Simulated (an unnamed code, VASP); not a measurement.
One calculation of Co, two programs

```
Co
1.0
     2.49304    0.00000    0.00000
    -1.24652    2.15904    0.00000
     0.00000    0.00000    4.03693
Co
2
Direct
  0.33333 0.66667 0.25000
  0.66667 0.33333 0.75000
```

Alike in both runs: functional PBE; k mesh 20 × 20 × 11; occupations fermi-dirac, width 0.1 eV; collinear spin.

The unnamed code relaxed the structure, and its values are those at the end. VASP's run is a single point on that final structure, the one shown.

|  | VASP | unnamed code |
| --- | --- | --- |
| version | VASP 6.6.1 | unnamed code |
| potentials or method | VASP PAW PBE potentials, release 64 (Co) | PAW with the unnamed code's default frozen-core files, scalar-relativistic |
| plane-wave cutoff (eV) | 520 | 420 |
| valence electrons in the cell | 18 | 34 |

The unnamed code gave:

| Property | Result |
| --- | --- |
| pressure (GPa) | 0.0 |
| net moment per atom (μB) | 1.61 |
| size of the moment on the site where the two differ most (μB) | 1.68 |

Q: What did VASP give for the same quantities?

A: Pressure (GPa): -0.7; net moment per atom (μB): 1.60; size of the moment on the site where the two differ most (μB): 1.62.

Site moments also hang on the region over which each program counts them. The functional is the same, so the differences come from potentials, cutoffs and numerics. VASP's potentials hold 18 valence electrons a cell and the unnamed code's 34, so a difference there can come from the potentials and not from the codes.

How long it took:

|  | unnamed code | VASP |
| --- | --- | --- |
| wall time | 49 s | not given |
| run on | 2 threads | 1 core |
| processor | AMD EPYC 7R43 (Zen 3) | Intel Xeon 6975P-C (Granite Rapids) |
| launch command | `dft run input.yaml --threads 2 --pin off --max-ram 6144MiB --backend cpu --events-out ev --progress --plain --runs-dir out` | `mpirun -np 1 vasp_std > vasp.out` |

Each time is that of a single run on a shared host, so it is rough. The unnamed code's time covers its whole relaxation, of 4 steps. The unnamed code was a development build.
